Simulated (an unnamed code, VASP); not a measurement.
One calculation of Al2O3, two programs

The input INCAR:

```
  PREC = Accurate
  ENCUT = 600
  EDIFF = 1E-6
  ISMEAR = 0
  SIGMA = 0.05
  LREAL = False
  LASPH = True
  NELM = 120
  ALGO = Normal
  ISIF = 2
  LWAVE = False
  LCHARG = False
  GGA = PE
  NBANDS = 20
  GGA_COMPAT = False
```

KPOINTS

```
Automatic mesh
0
Gamma
  9 9 9
```

POSCAR

```
Al2O3
1.0
    1.5036122079      0.8681109130      5.7828244884
   -1.5036122079      0.8681109130      5.7828244884
    0.0000000000     -1.7362218259      5.7828244884
Al O
2 3
Direct
    0.8190257710      0.8190257710      0.8190257710
    0.3067749884      0.3067749884      0.3067749884
    0.9718328400      0.9718328400      0.9718328400
    0.4178835505      0.4178835505      0.4178835505
    0.1934781351      0.1934781351      0.1934781351
```

Input for the unnamed code:

```yaml
crystal:
  lattice:
    - [1.5036122079, 0.868110913, 5.7828244884]
    - [-1.5036122079, 0.868110913, 5.7828244884]
    - [0.0, -1.7362218259, 5.7828244884]
  atoms:
    - { symbol: Al, position: [0.819025771, 0.819025771, 0.819025771] }
    - { symbol: Al, position: [0.3067749884, 0.3067749884, 0.3067749884] }
    - { symbol: O, position: [0.97183284, 0.97183284, 0.97183284] }
    - { symbol: O, position: [0.4178835505, 0.4178835505, 0.4178835505] }
    - { symbol: O, position: [0.1934781351, 0.1934781351, 0.1934781351] }
basis:
  ecutwfc: 520.0
kpoints:
  mp_grid: { grid: [9, 9, 9] }
hamiltonian:
  xc: pbe
  pseudopotentials: { kind: paw, paw: { folder: soft_1 } }
scf:
  occupations: { method: gaussian, width: 0.05 }
output:
  forces: true
  stress: true
  eigenvalues: true
```

Alike in both runs: task single point; functional PBE; k mesh 9 × 9 × 9; occupations gaussian, width 0.05 eV; no spin polarisation.

|  | VASP | unnamed code |
| --- | --- | --- |
| version | VASP 6.6.1 | unnamed code |
| potentials or method | VASP PAW PBE potentials, release 64 (Al, O), cutoff 600 eV | scalar-relativistic, plane waves, PAW |
| valence electrons in the cell | 24 | 24 |

|  | VASP | unnamed code | unnamed code less VASP |
| --- | --- | --- | --- |
| gap on the k mesh at the Fermi level (eV) | 3.96 | 3.96 | 0.000 |
| least direct gap on the mesh (eV) | 3.96 | 3.96 | 0.000 |
| pressure (GPa) | 7.7 | 7.9 | +0.28 |
| traceless stress, the component that is largest in VASP (GPa) | -8.50 | -8.49 | +0.005 |
| rms of the force components (eV/Å) | 1.379 | 1.379 | -0.0002 |

Atom by atom the forces differ by 0.003 eV/Å (rms over components).

How long it took:

- unnamed code: 7.9 s of wall time on 1 thread of an Intel Xeon Platinum 8259CL (Skylake/Cascade Lake), started by `dft run input.yaml --threads 1 --pin off --max-ram 2048MiB --backend cpu --events-out ev --progress --plain --runs-dir out`.

Each run was timed once on a host shared with other jobs, which can slow it. A run may also have computed things that aren't shown. The unnamed code was a development build.
